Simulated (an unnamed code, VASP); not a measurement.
**Ti3Al5 in VASP and in the unnamed code**

Contents of INCAR:

```
SYSTEM = Ti3Al5
PREC = Accurate ; ENCUT = 520
EDIFF = 1E-7 ; ISMEAR = 0
SIGMA = 0.15 ; LREAL = .FALSE.
LASPH = .TRUE. ; NELM = 80
ALGO = Fast ; ISIF = 2
LWAVE = .FALSE. ; LCHARG = .FALSE.
GGA = PS ; NBANDS = 36
```

Contents of KPOINTS:

```
regular mesh
0
G
  10 10 6
  0 0 0
```

Contents of POSCAR:

```
Ti3Al5
1.0
    3.9803774980      0.0000000000      0.0000000000
    0.0000000000      3.9803774980      0.0000000000
    0.0000000000      0.0000000000      7.8820407068
Ti Al
3 5
Direct
    0.0000000000      0.0000000000      0.5000000000
    0.5000000000      0.5000000000      0.0000000000
    0.5000000000      0.5000000000      0.5000000000
    0.0000000000      0.5000000000      0.2523516174
    0.0000000000      0.5000000000      0.7476483826
    0.5000000000      0.0000000000      0.2523516174
    0.5000000000      0.0000000000      0.7476483826
    0.0000000000      0.0000000000      0.0000000000
```

Input for the unnamed code:

```yaml
crystal:
  lattice:
    - [3.980377498, 0.0, 0.0]
    - [0.0, 3.980377498, 0.0]
    - [0.0, 0.0, 7.8820407068]
  atoms:
    - { symbol: Ti, position: [0.0, 0.0, 0.5] }
    - { symbol: Ti, position: [0.5, 0.5, 0.0] }
    - { symbol: Ti, position: [0.5, 0.5, 0.5] }
    - { symbol: Al, position: [0.0, 0.5, 0.2523516174] }
    - { symbol: Al, position: [0.0, 0.5, 0.7476483826] }
    - { symbol: Al, position: [0.5, 0.0, 0.2523516174] }
    - { symbol: Al, position: [0.5, 0.0, 0.7476483826] }
    - { symbol: Al, position: [0.0, 0.0, 0.0] }
basis:
  ecutwfc: 420
kpoints:
  mp_grid: { grid: [10, 10, 6] }
hamiltonian:
  xc: pbesol
scf:
  occupations: { method: gaussian, width: 0.15 }
output:
  forces: true
  stress: true
  eigenvalues: true
```

Change from the starting cell: strain +0.025 along x and y, -0.050 along z, atoms carried along.

Alike in both runs: task single point; functional PBEsol; k mesh 10 × 10 × 6; occupations gaussian, width 0.15 eV; no spin polarisation.

|  | VASP | unnamed code |
| --- | --- | --- |
| version | VASP 6.6.1 | unnamed code |
| potentials or method | VASP PAW PBE potentials, release 64 (Ti_sv, Al) | scalar-relativistic, plane waves, PAW |
| plane-wave cutoff (eV) | 520 | 420 |
| valence electrons in the cell | 51 | 51 |

The unnamed code gave:

| Quantity | Value |
| --- | --- |
| gap on the k mesh at the Fermi level (eV) | none |
| pressure (GPa) | 0.4 |
| traceless stress, the component that is largest in VASP (GPa) | 5.45 |
| rms of the force components (eV/Å) | 0.019 |

What did VASP give for the same quantities?

gap on the k mesh at the Fermi level (eV): none; pressure (GPa): 0.5; traceless stress, the component that is largest in VASP (GPa): 5.45; rms of the force components (eV/Å): 0.019.

VASP's potentials were made for PBE, not for PBEsol. Atom by atom the forces differ by 0.000 eV/Å (rms over components). A gap of «none» marks a metal or a gap that the smearing closes.

Run times:

|  | VASP | unnamed code |
| --- | --- | --- |
| wall time | not given | 9.6 s |
| run on | 1 core | 2 threads |
| processor | Intel Xeon 6975P-C (Granite Rapids) | Intel Xeon Platinum 8375C (Ice Lake) |
| launch command | `mpirun -np 1 vasp_std > vasp.out` | `dft run input.yaml --threads 2 --pin off --max-ram 5120MiB --backend cpu --events-out ev --progress --plain --runs-dir out` |

Each time is that of a single run on a host shared with other jobs, which can slow it. A run may also have computed things that aren't shown. The unnamed code was a development build. These times show the scale of the cost.
